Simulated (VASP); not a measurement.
A run of VASP 6.6.1 is set up as follows.

File INCAR:

```
SYSTEM = Hf8HO16
PREC = Accurate
ENCUT = 520
EDIFF = 1E-6
ISMEAR = -1
SIGMA = 0.01
LREAL = .False.
LASPH = .True.
NELM = 120
ALGO = Normal
ISIF = 2
LWAVE = .False.
LCHARG = .True.
GGA = PE
LELF = .True.
LVHAR = .True.
NBANDS = 106
NELECT = 176.0
GGA_COMPAT = .False.
```

KPOINTS

```
regular mesh
0
Gamma
  1 1 1
  0 0 0
```

Contents of POSCAR:

```
Hf8HO16
1.0
   -0.8929106187      5.2124939765      5.2775973300
    4.2687115496      0.0000000000      5.2725637241
    5.1616221682      5.2124939765     -0.0050336059
Hf O H
8 16 1
Direct
    0.4506004835      0.2619197164      0.0116087093
    0.9370698556      0.7633605576      0.5315965694
    0.0179393540      0.7775936736      0.9264935504
    0.5126448627      0.2812298821      0.4440122417
    0.0578447353      0.2375512262      0.4841772513
    0.5568748782      0.7356249540      0.9897187968
    0.4938207796      0.7186207593      0.5539123267
    0.9946133808      0.2264635283      0.0502204067
    0.1391582410      0.8400038305      0.6041213583
    0.6461452287      0.3337084545      0.1054974579
    0.1088779920      0.4184963801      0.1282238590
    0.6083714408      0.9179986860      0.6348575856
    0.3695850758      0.6556515731      0.8956597575
    0.8730499369      0.1469854095      0.3884389337
    0.3936402165      0.0843695584      0.3661721703
    0.8980393104      0.5832030874      0.8596784613
    0.3061462769      0.0279180056      0.0440698118
    0.8054059192      0.5328127406      0.5407852078
    0.0467476242      0.1219983336      0.7999342266
    0.5534075509      0.6172445790      0.3009139255
    0.1998270283      0.4794269130      0.4442766849
    0.7059376622      0.9655150106      0.9572206909
    0.4539643906      0.3795556360      0.6978977010
    0.9956936770      0.8487477318      0.1934487403
    0.1343240353      0.7210938146      0.2097690345
```

Potentials or basis: VASP PAW PBE potentials, release 64 (Hf_pv, O, H).

Launch:

```console
$ cat potpaw_PBE.64/Hf_pv/POTCAR potpaw_PBE.64/O/POTCAR potpaw_PBE.64/H/POTCAR > POTCAR
$ mpirun -np 1 vasp_gam > vasp.out
```

Task: Predict the largest force.

Result: 0.284 eV/Å.

Forces in eV/Å, atoms in the order of the input:
```
Hf   0.051 -0.162  0.022
Hf   0.168 -0.042  0.105
Hf  -0.145 -0.056 -0.062
Hf  -0.039  0.034  0.114
Hf  -0.060  0.101 -0.003
Hf  -0.044  0.112 -0.064
Hf   0.107 -0.007 -0.041
Hf   0.157 -0.019 -0.112
O    0.194  0.127 -0.121
O    0.084  0.126 -0.112
O   -0.161  0.140  0.042
O   -0.205  0.146 -0.009
O   -0.134 -0.108  0.076
O   -0.185 -0.057  0.058
O    0.158 -0.136 -0.053
O    0.139 -0.189  0.017
O    0.083  0.119 -0.115
O    0.065  0.135 -0.137
O   -0.112 -0.048  0.256
O   -0.064 -0.067  0.201
O   -0.079 -0.135  0.102
O   -0.054 -0.065  0.198
O    0.039  0.039 -0.197
O    0.021 -0.007 -0.122
H    0.018  0.020 -0.044
```

Caveat: the k points lie up to 1.11 Å⁻¹ apart, too coarse for converged energies, forces and pressures; the cell carries a net charge on a neutralising background, which shifts energy and pressure.

Cost: the PBE single point behind this (25 atoms in its input) took 1.7 min of wall time on one MPI rank of Intel Xeon 8481C. The host was shared, so the time is rough.
